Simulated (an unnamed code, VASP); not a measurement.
**ZnCd3Te4 in VASP and in the unnamed code**

File INCAR:

```
SYSTEM = ZnCd3Te4
  PREC = Accurate
  ENCUT = 500
  EDIFF = 1E-6
  ISMEAR = 0
  SIGMA = 0.1
  LREAL = .FALSE.
  LASPH = .TRUE.
  NELM = 120
  ALGO = Normal
  ISIF = 2
  LWAVE = .FALSE.
  LCHARG = .FALSE.
  GGA = PS
  NBANDS = 46
  GGA_COMPAT = .FALSE.
```

File KPOINTS:

```
Automatic mesh
0
G
  4 4 4
  0 0 0
```

POSCAR

```
ZnCd3Te4
1.0
    3.2254888100     -3.2254888100      0.0000000000
    3.2254888100      6.4509776200      3.2254888100
   -3.2254888100     -3.2254888100      6.4509776200
Cd Zn Te
3 1 4
Direct
    0.1250000000      0.2500000000      0.3750000000
    0.3750000000      0.7500000000      0.1250000000
    0.6250000000      0.2500000000      0.8750000000
    0.8750000000      0.7500000000      0.6250000000
    0.5625000000      0.1250000000      0.1875000000
    0.0625000000      0.1250000000      0.6875000000
    0.3125000000      0.6250000000      0.4375000000
    0.8125000000      0.6250000000      0.9375000000
```

Input for the unnamed code:

```yaml
crystal:
  lattice:
    - [3.22548881, -3.22548881, 0.0]
    - [3.22548881, 6.45097762, 3.22548881]
    - [-3.22548881, -3.22548881, 6.45097762]
  atoms:
    - { symbol: Cd, position: [0.125, 0.25, 0.375] }
    - { symbol: Cd, position: [0.375, 0.75, 0.125] }
    - { symbol: Cd, position: [0.625, 0.25, 0.875] }
    - { symbol: Zn, position: [0.875, 0.75, 0.625] }
    - { symbol: Te, position: [0.5625, 0.125, 0.1875] }
    - { symbol: Te, position: [0.0625, 0.125, 0.6875] }
    - { symbol: Te, position: [0.3125, 0.625, 0.4375] }
    - { symbol: Te, position: [0.8125, 0.625, 0.9375] }
basis:
  ecutwfc: 420
kpoints:
  mp_grid: { grid: [4, 4, 4] }
hamiltonian:
  xc: pbesol
  pseudopotentials: { kind: paw }
scf:
  occupations: { method: gaussian, width: 0.1 }
output:
  forces: true
  stress: true
  eigenvalues: true
```

Alike in both runs: task single point; functional PBEsol; k mesh 4 × 4 × 4; occupations gaussian, width 0.1 eV; no spin polarisation.

|  | VASP | unnamed code |
| --- | --- | --- |
| version | VASP 6.6.1 | unnamed code |
| potentials or method | VASP PAW PBE potentials, release 64 (Cd, Zn, Te) | scalar-relativistic, plane waves, PAW |
| plane-wave cutoff (eV) | 500 | 420 |
| valence electrons in the cell | 72 | 136 |

|  | VASP | unnamed code | unnamed code less VASP |
| --- | --- | --- | --- |
| gap on the k mesh at the Fermi level (eV) | 0.61 | 0.61 | -0.002 |
| least direct gap on the mesh (eV) | 0.61 | 0.61 | -0.002 |
| pressure (GPa) | -0.8 | -0.9 | -0.15 |
| traceless stress, the component that is largest in VASP (GPa) | -0.13 | -0.13 | +0.002 |
| rms of the force components (eV/Å) | 0.276 | 0.271 | -0.0046 |

VASP's potentials were made for PBE, not for PBEsol. Atom by atom the forces differ by 0.005 eV/Å (rms over components). VASP's potentials hold 72 valence electrons a cell and the unnamed code's 136, so a difference there can come from the potentials and not from the codes.

Spin-orbit coupling is off throughout.

Run times:

|  | VASP | unnamed code |
| --- | --- | --- |
| wall time | not given | 11 s |
| run on | 1 core | 4 threads |
| processor | virtual AMD Turin | Intel Xeon at 2.7 GHz |
| launch command | `mpirun -np 1 vasp_std > vasp.out` | `dft run input.yaml --threads 4 --pin off --max-ram 6144MiB --backend cpu --events-out ev --progress --plain --runs-dir out` |

Each time is that of a single run on a host shared with other jobs, which can slow it. A time includes anything else that the run computed. The unnamed code was a development build.
